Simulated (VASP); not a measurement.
A run of VASP 6.6.1 is set up as follows.

Contents of INCAR:

```
PREC = Accurate
ENCUT = 520
EDIFF = 1E-6
ISMEAR = 0
SIGMA = 0.02
LREAL = False
LASPH = True
NELM = 100
ALGO = Normal
ISIF = 2
LWAVE = False
LCHARG = False
GGA = PE
IVDW = 12
NBANDS = 38
```

The input KPOINTS:

```
regular mesh
0
Gamma
  4 8 4
```

POSCAR

```
Cl
1.0
    6.5809427420      0.0000000000      0.0000000000
    0.0000000000      4.1240653391      0.0000000000
    0.0000000000      0.0000000000      7.9708123820
Cl
8
Direct
    0.5000000000      0.3722970767      0.1091078254
    0.5000000000      0.8722970767      0.3908921746
    0.5000000000      0.6277029233      0.8908921746
    0.5000000000      0.1277029233      0.6091078254
    0.0000000000      0.8722970767      0.1091078254
    0.0000000000      0.3722970767      0.3908921746
    0.0000000000      0.1277029233      0.8908921746
    0.0000000000      0.6277029233      0.6091078254
```

Potentials or basis: VASP PAW PBE potentials, release 64 (Cl).

Run with:

```console
$ cat potpaw_PBE.64/Cl/POTCAR > POTCAR
$ mpirun -np 1 vasp_std > vasp.out
```

**Question.** Predict the pressure.

**Answer.** -0.3 GPa.

**Question.** What does it give for the dispersion energy per atom?

**Answer.** -0.164 eV.

**Question.** Predict the largest force.

**Answer.** 0.175 eV/Å.

Stress tensor (GPa, compression positive):
```
-0.07  0.00  0.00
 0.00 -0.28  0.00
 0.00  0.00 -0.54
```

Caveat: the cell differs from its parent crystal (uniaxial strain along c: -1.5 %, then relaxed in part).

Timing: the PBE+D3(BJ) single point behind this (8 atoms in its input) took 7.1 min (wall time) on one MPI rank of Intel Xeon 6975P-C (Granite Rapids). The host was shared, so the time is rough.
